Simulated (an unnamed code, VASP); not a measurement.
Two plane-wave programs on WF2

```
W F
1.0
     0.00000    2.67970    2.67970
     2.67970    0.00000    2.67970
     2.67970    2.67970    0.00000
W F
1 2
Direct
  0.00000 0.00000 0.00000
  0.25000 0.25000 0.25000
  0.75000 0.75000 0.75000
```

Alike in both runs: task relaxation of cell and atoms; functional PBE; k mesh 10 × 10 × 10; occupations gaussian, width 0.02 eV; collinear spin; Hubbard terms W d U = 6.2 eV.

|  | VASP | unnamed code |
| --- | --- | --- |
| version | VASP 6.6.1 | unnamed code |
| potentials or method | VASP PAW PBE potentials, release 64 (W_sv, F) | scalar-relativistic, plane waves, PAW |
| plane-wave cutoff (eV) | 600 | 420 |
| valence electrons in the cell | 28 | 28 |

The unnamed code gave:

- gap on the k mesh at the Fermi level, each at its own relaxed structure (eV): none
- net moment per atom (μB): 1.33
- size of the moment on the site where the two differ most (μB): 2.62
- relaxed volume (Å³/atom): 15.05
- relaxed length of the cell vector where the two differ most in proportion (Å): 3.997

Problem. Which values does VASP return?

Solution. gap on the k mesh at the Fermi level, each at its own relaxed structure (eV): none; net moment per atom (μB): 1.32; size of the moment on the site where the two differ most (μB): 3.27; relaxed volume (Å³/atom): 14.82; relaxed length of the cell vector where the two differ most in proportion (Å): 3.976.

Site moments also hang on the region over which each program counts them. The programs project onto different local orbitals, so the same U acts differently, and such runs can settle in different states. A gap of «none» marks a metal or a gap that the smearing closes. The unnamed code's warnings: filled band counts differ across k points.

Spin-orbit coupling is off throughout. Noted on VASP's run: the volume moved by over 15 %.

How long it took:

|  | VASP | unnamed code |
| --- | --- | --- |
| wall time | not given | 73 s |
| run on | 1 core | 1 thread |
| processor | Intel Xeon Platinum 8259CL (Skylake/Cascade Lake) | AMD EPYC (Zen 3) |
| launch command | `mpirun -np 1 vasp_std > vasp.out` | `dft run input.yaml --threads 1 --pin off --max-ram 2560MiB --backend cpu --events-out ev --progress --plain --runs-dir out` |

Each run was timed once on a shared host, so it is rough. The unnamed code's time covers its whole relaxation, of 10 steps. The unnamed code was a development build.
